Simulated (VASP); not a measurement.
# FeO (R-3m) in VASP: single point with LDA+U

Aim: the single point of FeO with LDA+U.

All numbers are computed with VASP 6.6.1; they aren't measurements. Logs are shortened: lines on timing, memory, paths and dates and some standing lists are left out, and cuts for length are marked.

## (1) The cell of the first run

The structure is trigonal, space group R-3m (No. 166). Conventional cell: a = 3.035 Å, b = 3.035 Å, c = 7.547 Å, α = 90.00°, β = 90.00°, γ = 120.00°. Fe (site symmetry -3m) has 6 O at 2.16 Å within 2.9 Å. O (site symmetry -3m) has 6 Fe at 2.16 Å within 2.9 Å.

## (2) Single point, LDA+U

INCAR

```
ALGO = Normal ; EDIFF = 1E-6
ENCUT = 600 ; GGA_COMPAT = F
ISIF = 2 ; ISMEAR = 0
LASPH = T ; LCHARG = F
LDAU = T ; LDAUJ = 0 0
LDAUL = 2 -1 ; LDAUPRINT = 1
LDAUTYPE = 2 ; LDAUU = 8 0
LMAXMIX = 4 ; LREAL = F
LWAVE = F ; NBANDS = 14
NELM = 200 ; PREC = Accurate
SIGMA = 0.05
```

KPOINTS

```
k-points
0
Gamma
  8 8 8
```

POSCAR

```
FeO
1.0
    1.5176821100      0.8762341800      2.5157945800
   -1.5176821100      0.8762341800      2.5157945800
    0.0000000000     -1.7524683500      2.5157945800
Fe O
1 1
Direct
    0.0000000000      0.0000000000      0.0000000000
    0.5000000000      0.5000000000      0.5000000000
```

Potentials or basis: VASP PAW LDA potentials, release 64 (Fe, O).

Launch:

```console
$ cat potpaw_LDA.64/Fe/POTCAR potpaw_LDA.64/O/POTCAR > POTCAR
$ mpirun -np 1 vasp_std > vasp.out
```

OUTCAR:

```text
EDIFF = 1E-6
   ENCUT = 600
   ISIF = 2
   ISMEAR = 0
   LASPH = T
   LREAL = F
   NELM = 200
   PREC = Accurate

 ion  position               nearest neighbor table
   1  0.000  0.000  0.000-   2 2.16   2 2.16   2 2.16   2 2.16   2 2.16   2 2.16
   2  0.500  0.500  0.500-   1 2.16   1 2.16   1 2.16   1 2.16   1 2.16   1 2.16

  LATTYP: Found a trigonal (rhomboedric) cell.
 ALAT       =     3.0660019070
 COS(alpha) =     0.5099427872

  Lattice vectors:

 A1 = (   1.5176821100,   0.8762341800,   2.5157945800)
 A2 = (  -1.5176821100,   0.8762341800,   2.5157945800)
 A3 = (   0.0000000000,  -1.7524683500,   2.5157945800)

Analysis of symmetry for initial positions (statically):
=====================================================================
 Subroutine PRICEL returns:
 Original cell was already a primitive cell.

 Routine SETGRP: Setting up the symmetry group for a
 trigonal (rhombohedral) supercell.

 Subroutine GETGRP returns: Found 12 space group operations
 (whereof 12 operations were pure point group operations)
 out of a pool of 12 trial point group operations.

The static configuration has the point symmetry D_3d.

Analysis of symmetry for dynamics (positions and initial velocities):
=====================================================================
 Subroutine PRICEL returns:
 Original cell was already a primitive cell.

 Routine SETGRP: Setting up the symmetry group for a
 trigonal (rhombohedral) supercell.

 Subroutine GETGRP returns: Found 12 space group operations
 (whereof 12 operations were pure point group operations)
 out of a pool of 12 trial point group operations.

The dynamic configuration has the point symmetry D_3d.

 Subroutine INISYM returns: Found 12 space group operations
 (whereof 12 operations are pure point group operations),
 and found     1 'primitive' translations

----------------------------------------------------------------------------------------

                                     Primitive cell

  volume of cell :      20.0737

  direct lattice vectors                    reciprocal lattice vectors
     1.517682110  0.876234180  2.515794580     0.329449755  0.190207905  0.132496244
    -1.517682110  0.876234180  2.515794580    -0.329449755  0.190207905  0.132496244
     0.000000000 -1.752468350  2.515794580     0.000000000 -0.380415809  0.132496245

  length of vectors
     3.066001907  3.066001907  3.066001906     0.402829298  0.402829298  0.402829297

  position of ions in fractional coordinates (direct lattice)
     0.000000000  0.000000000  0.000000000
     0.500000000  0.500000000  0.500000000

  ion indices of the primitive-cell ions
   primitive index   ion index
                 1           1
                 2           2

----------------------------------------------------------------------------------------

 KPOINTS: k-points

Automatic generation of k-mesh.
 Grid dimensions read from file:
 generate k-points for:    8    8    8

 Generating k-lattice:

  Cartesian coordinates                     Fractional coordinates (reciprocal lattice)
     0.041181219  0.023775988  0.016562031     0.125000000  0.000000000 -0.000000000
    -0.041181219  0.023775988  0.016562031     0.000000000  0.125000000 -0.000000000
     0.000000000 -0.047551976  0.016562031     0.000000000  0.000000000  0.125000000

  Length of vectors
     0.050353662  0.050353662  0.050353662

  Shift w.r.t. Gamma in fractional coordinates (k-lattice)
     0.000000000  0.000000000  0.000000000

 Subroutine IBZKPT returns following result:
[... 39 lines left out ...]
 SYSTEM =  unknown system
   PREC   = accura    normal or accurate (medium, high low for compatibility)
   ISTART =      0    job   : 0-new  1-cont  2-samecut
   ICHARG =      2    charge: 1-file 2-atom 10-const
   ISPIN  =      1    spin polarized calculation?
   LNONCOLLINEAR =      F non collinear calculations
   LSORBIT =      F    spin-orbit coupling
   LASPH  =      T    aspherical Exc in radial PAW
   ENCUT  =  600.0 eV  44.10 Ry    6.64 a.u.   6.12  6.12  6.12*2*pi/ulx,y,z
   NELM   =    200;   NELMIN=  2; NELMDL= -5     # of ELM steps
   EDIFF  = 0.1E-05   stopping-criterion for ELM
   LREAL  =      F    real-space projection
   EDIFFG = 0.1E-04   stopping-criterion for IOM
   NSW    =      0    number of steps for IOM
   IBRION =     -1    ionic relax: 0-MD 1-quasi-New 2-CG
   NFREE  =      0    steps in history (QN), initial steepest desc. (CG)
   ISIF   =      2    stress and relaxation
   ISYM   =      2    0-nonsym 1-usesym 2-fastsym
   POTIM  = 0.5000    time-step for ionic-motion
   TEBEG  =    0.0;   TEEND  =   0.0 temperature during run
   PSTRESS=    0.0 pullay stress
   NELECT =      14.0000    total number of electrons
   NUPDOWN=      -1.0000    fix difference up-down
   EMIN   =  10.00;   EMAX   =-10.00  energy-range for DOS
   EFERMI =   0.00;   METHOD = LEGACY
   ISMEAR =     0;   SIGMA  =   0.05  broadening in eV -4-tet -1-fermi 0-gaus
   EFERMI_NEDOS =   21; number of points for ismear=-14 and -15
   IALGO  =     38    algorithm
   IMIX   =      4    mixing-type and parameters
     AMIX     =   0.40;   BMIX     =  1.00
     AMIX_MAG =   1.60;   BMIX_MAG =  1.00
  volume/ion in A,a.u.               =      10.04        67.73
  Fermi-wavevector in a.u.,A,eV,Ry     =   1.451805  2.743514 28.677524  2.107739
  Thomas-Fermi vector in A             =   2.569260
   LORBIT       =      0    0 simple, 1 ext, 2 COOP (PROOUT), +10 PAW based schemes
 LDA+U is selected, type is set to LDAUTYPE =  2
   angular momentum for each species LDAUL =     2   -1
   U (eV)           for each species LDAUU =   8.0  0.0
   J (eV)           for each species LDAUJ =   0.0  0.0
   GGA     = CA    functional components
   LHFCALC =     F    Hartree Fock is set to
   AEXX    =    0.0000 exact exchange contribution
   IVDW    =     0    specifies the selected vdW correction
   LEPSILON=     F    determine dielectric tensor
   LRPA    =     F    only Hartree local field effects (RPA)
 non-spin polarized calculation
 Gauss-broadening in eV      SIGMA  =   0.05
  energy-cutoff  :      600.00
  volume of cell :       20.07
 maximum number of plane-waves:       686
   NGX = 13   NGY = 13   NGZ = 13

atom =   1  type =  1  l = 2

 onsite density matrix

spin component  1

  0.6958  0.0000  0.0000  0.4111 -0.0000
  0.0000  0.3975  0.0000 -0.0000  0.4111
  0.0000  0.0000  0.9842  0.0000  0.0000
  0.4111 -0.0000  0.0000  0.3975 -0.0000
 -0.0000  0.4111  0.0000 -0.0000  0.6958

spin component  2

  0.6958  0.0000  0.0000  0.4111 -0.0000
  0.0000  0.3975  0.0000 -0.0000  0.4111
  0.0000  0.0000  0.9842  0.0000  0.0000
  0.4111 -0.0000  0.0000  0.3975 -0.0000
 -0.0000  0.4111  0.0000 -0.0000  0.6958

 occupancies and eigenvectors

  o =  0.1093  v = -0.5740  0.0000  0.0000  0.8188 -0.0000  0.0000  0.0000  0.0000  0.0000  0.0000      0.0000  0.0000  0.0000  0.0000  0.0000  0.0000  0.0000  0.0000  0.0000  0.0000
  o =  0.1093  v =  0.0000  0.0000  0.0000  0.0000  0.0000 -0.5740  0.0000  0.0000  0.8188 -0.0000      0.0000  0.0000  0.0000  0.0000  0.0000  0.0000  0.0000  0.0000  0.0000  0.0000
  o =  0.1093  v =  0.0000  0.8188 -0.0000  0.0000 -0.5740  0.0000  0.0000  0.0000  0.0000  0.0000      0.0000  0.0000  0.0000  0.0000  0.0000  0.0000  0.0000  0.0000  0.0000  0.0000
  o =  0.1093  v =  0.0000  0.0000  0.0000  0.0000  0.0000  0.0000  0.8188 -0.0000  0.0000 -0.5740      0.0000  0.0000  0.0000  0.0000  0.0000  0.0000  0.0000  0.0000  0.0000  0.0000
  o =  0.9840  v =  0.0000  0.5740 -0.0000  0.0000  0.8188  0.0000  0.0000  0.0000  0.0000  0.0000      0.0000  0.0000  0.0000  0.0000  0.0000  0.0000  0.0000  0.0000  0.0000  0.0000
  o =  0.9840  v =  0.0000  0.0000  0.0000  0.0000  0.0000  0.0000  0.5740 -0.0000  0.0000  0.8188      0.0000  0.0000  0.0000  0.0000  0.0000  0.0000  0.0000  0.0000  0.0000  0.0000
  o =  0.9840  v = -0.8188  0.0000 -0.0000 -0.5740  0.0000  0.0000  0.0000  0.0000  0.0000  0.0000      0.0000  0.0000  0.0000  0.0000  0.0000  0.0000  0.0000  0.0000  0.0000  0.0000
  o =  0.9840  v =  0.0000  0.0000  0.0000  0.0000  0.0000 -0.8188  0.0000 -0.0000 -0.5740  0.0000      0.0000  0.0000  0.0000  0.0000  0.0000  0.0000  0.0000  0.0000  0.0000  0.0000
  o =  0.9842  v =  0.0000 -0.0000 -1.0000  0.0000 -0.0000  0.0000  0.0000  0.0000  0.0000  0.0000      0.0000  0.0000  0.0000  0.0000  0.0000  0.0000  0.0000  0.0000  0.0000  0.0000
  o =  0.9842  v =  0.0000  0.0000  0.0000  0.0000  0.0000  0.0000 -0.0000 -1.0000  0.0000 -0.0000      0.0000  0.0000  0.0000  0.0000  0.0000  0.0000  0.0000  0.0000  0.0000  0.0000

 number of electron      13.9999999 magnetization

 Free energy of the ion-electron system (eV)
  ---------------------------------------------------
  ext. energy  EPLUGINS =         0.00000000
  ---------------------------------------------------
  free energy    TOTEN  =       -11.81102194 eV

  energy without entropy =      -11.81102194  energy(sigma->0) =      -11.81102194

 E-fermi :   2.6228     XC(G=0): -12.6165

 val. band max:        2.3064770014   @ k =   0.2500   0.1250   0.1250
 cond. band min:       6.3759615429   @ k =   0.0000   0.0000   0.0000
 fundamental gap:      4.0694845414
 Fermi energy:         2.6227763175

 k-point     1 :       0.0000    0.0000    0.0000
  band No.  band energies     occupation
      1     -14.4889      2.00000
      2      -0.1648      2.00000
      3      -0.0996      2.00000
      4      -0.0996      2.00000
      5       2.0486      2.00000
      6       2.1508      2.00000
      7       2.1508      2.00000
      8       6.3760      0.00000
      9       6.5111      0.00000
     10       6.5111      0.00000
     11      19.8830      0.00000
     12      20.2423      0.00000
     13      20.2423      0.00000
     14      21.4420      0.00000
[... 377 lines left out ...]
      1     -13.6970      2.00000
      2      -1.9442      2.00000
      3      -0.7529      2.00000
      4       0.1434      2.00000
      5       1.2273      2.00000
      6       1.3822      2.00000
      7       2.1876      2.00000
      8       7.1938      0.00000
      9       8.3487      0.00000
     10      10.0919      0.00000
     11      15.3042      0.00000
     12      18.0027      0.00000
     13      20.4502      0.00000
     14      22.9174      0.00000

 [... further k-points ...]
[... 5 lines left out ...]
  --------------------------------------------------------------------------------------
  -------------------------------------------------------------------------------------
  Total       -3.7541856     -3.7541856     -4.1184530      0.0000000     -0.0000000      0.0000000
  in kB     -299.6393801   -299.6393814   -328.7132914      0.0000000     -0.0000004      0.0000000
  external PRESSURE =    -309.3306843 kB  Pullay stress =       0.0000000 kB

 VOLUME and BASIS-vectors are now :
 -----------------------------------------------------------------------------
  energy-cutoff  :      600.00
  volume of cell :       20.07
      direct lattice vectors                 reciprocal lattice vectors
     1.517682110  0.876234180  2.515794580     0.329449755  0.190207905  0.132496244
    -1.517682110  0.876234180  2.515794580    -0.329449755  0.190207905  0.132496244
     0.000000000 -1.752468350  2.515794580     0.000000000 -0.380415809  0.132496245

 POSITION                                       TOTAL-FORCE (eV/Angst)
 -----------------------------------------------------------------------------------
      0.00000      0.00000      0.00000         0.000000      0.000000      0.000000
      0.00000      0.00000      3.77369        -0.000000     -0.000000      0.000000
 -----------------------------------------------------------------------------------
    total drift:                               -0.000000      0.000000     -0.000000

  FREE ENERGIE OF THE ION-ELECTRON SYSTEM (eV)
  ---------------------------------------------------
  free  energy   TOTEN  =       -11.8110219427 eV

  energy  without entropy=      -11.8110219427  energy(sigma->0) =      -11.81102194
```

It took 21 s on 1 thread of Intel Xeon 8481C, shared host; peak memory 0.14 GiB.

What came out:

```yaml
Free_energy: -11.8110 eV
Pressure: -30.9 GPa
Band_gap_on_the_k_mesh: 4.07 eV (least direct gap 4.23 eV)
```

Stress tensor (GPa, compression positive):
```
-29.96   0.00   0.00
  0.00 -29.96   0.00
  0.00   0.00 -32.87
```

Eigenvalues of the final occupation matrices:
| site | spin | trace | eigenvalues |
| --- | --- | --- | --- |
| site 1 d | 1 | 3.17 | 0.11 0.11 0.98 0.98 0.98 |
| site 1 d | 2 | 3.17 | 0.11 0.11 0.98 0.98 0.98 |

Caveat: the cell stands under tension; the run has no spin polarisation. Spin polarisation is off, so any magnetic state and its effect on volume and gap are missing.
